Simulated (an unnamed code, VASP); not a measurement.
Sr in VASP and in the unnamed code

```
Sr
1.0
     4.13760    0.00000    0.00000
    -2.06880    3.58327    0.00000
     0.00000    0.00000    7.05000
Sr
2
Direct
  0.33333 0.66667 0.25000
  0.66667 0.33333 0.75000
```

Change from the starting cell: strain -0.040 along x and y, +0.000 along z, atoms carried along.

Alike in both runs: task single point; functional PBEsol; k mesh 12 × 12 × 8; occupations gaussian, width 0.15 eV; no spin polarisation.

```csv
,VASP,unnamed code
version,VASP 6.6.1,unnamed code
potentials or method,"VASP PAW PBE potentials, release 64 (Sr_sv)","scalar-relativistic, plane waves, PAW"
plane-wave cutoff (eV),520,420
valence electrons in the cell,20,20
```

```csv
,VASP,unnamed code,unnamed code less VASP
gap on the k mesh at the Fermi level (eV),none,none,-
pressure (GPa),0.0,0.0,-0.01
"traceless stress, the component that is largest in VASP (GPa)",-0.60,-0.60,+0.003
```

VASP's potentials were made for PBE, not for PBEsol. A gap of «none» marks a metal or a gap that the smearing closes.

Run times:

- unnamed code: 7.1 s of wall time on 1 thread of an Arm Neoverse V1, started by `dft run input.yaml --threads 1 --pin off --max-ram 2560MiB --backend cpu --events-out ev --progress --plain --runs-dir out`.

Each time is that of a single run on a shared host, so it is rough. A run may also have computed things that aren't shown. The unnamed code was a development build. These times show the scale of the cost.
